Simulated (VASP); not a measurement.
Input of a VASP 6.6.1 run:

The input INCAR:

```
PREC     = Accurate       # precision mode
ENCUT    = 600            # plane-wave cutoff, eV
EDIFF    = 1E-7           # SCF threshold, eV
ISMEAR   = 0              # smearing method
SIGMA    = 0.2            # smearing width, eV
LREAL    = False          # projectors in reciprocal space
LASPH    = True           # aspherical terms in the spheres
NELM     = 120            # most SCF steps
ALGO     = Normal         # electronic algorithm
ISIF     = 3              # what is computed and relaxed
LWAVE    = False          # write WAVECAR
LCHARG   = False          # write CHGCAR
GGA      = PE             # functional
IBRION   = 2              # ionic algorithm
NSW      = 36             # ionic steps
EDIFFG   = -0.08          # ionic threshold
GGA_COMPAT= False        
NELMIN   = 4
```

File KPOINTS:

```
regular mesh
0
Gamma
  6 6 6
```

POSCAR

```
GaO3
1.0
    0.0000000000      3.0571307400      3.0571307400
    3.0571307400      0.0000000000      3.0571307400
    3.0571307400      3.0571307400      0.0000000000
Ga O
1 3
Direct
    0.5000000000      0.5000000000      0.5000000000
    0.0000000000      0.0000000000      0.0000000000
    0.2500000000      0.2500000000      0.2500000000
    0.7500000000      0.7500000000      0.7500000000
```

Potentials or basis: VASP PAW PBE potentials, release 64 (Ga_d, O).

Command:

```bash
$ cat potpaw_PBE.64/Ga_d/POTCAR potpaw_PBE.64/O/POTCAR > POTCAR
$ mpirun -np 1 vasp_std > vasp.out
```

(1) Estimate the space group after relaxing (to 0.1 Å).

(2) What does it give for the relaxed cell?

(3) Estimate the band gap on the k mesh.

(4) What does it give for the relaxed volume?

## Answers

(1) Fm-3m (No. 225).

(2) a = 3.676 Å, b = 3.676 Å, c = 3.676 Å, α = 60.00°, β = 60.00°, γ = 60.00°.

(3) zero (an odd number of electrons rules out a gap without spin polarisation).

(4) 8.78 Å³/atom.

Caveat: the volume moved by over 15 % at a fixed basis, so the end points are rough; an odd number of electrons without spin polarisation forces a metal; a magnetic or distorted state may lie lower.

Run time: the PBE cell relaxation behind this (4 atoms in its input) took 67 s of wall time on one MPI rank of Intel Xeon (Emerald Rapids). The host was shared with other jobs.
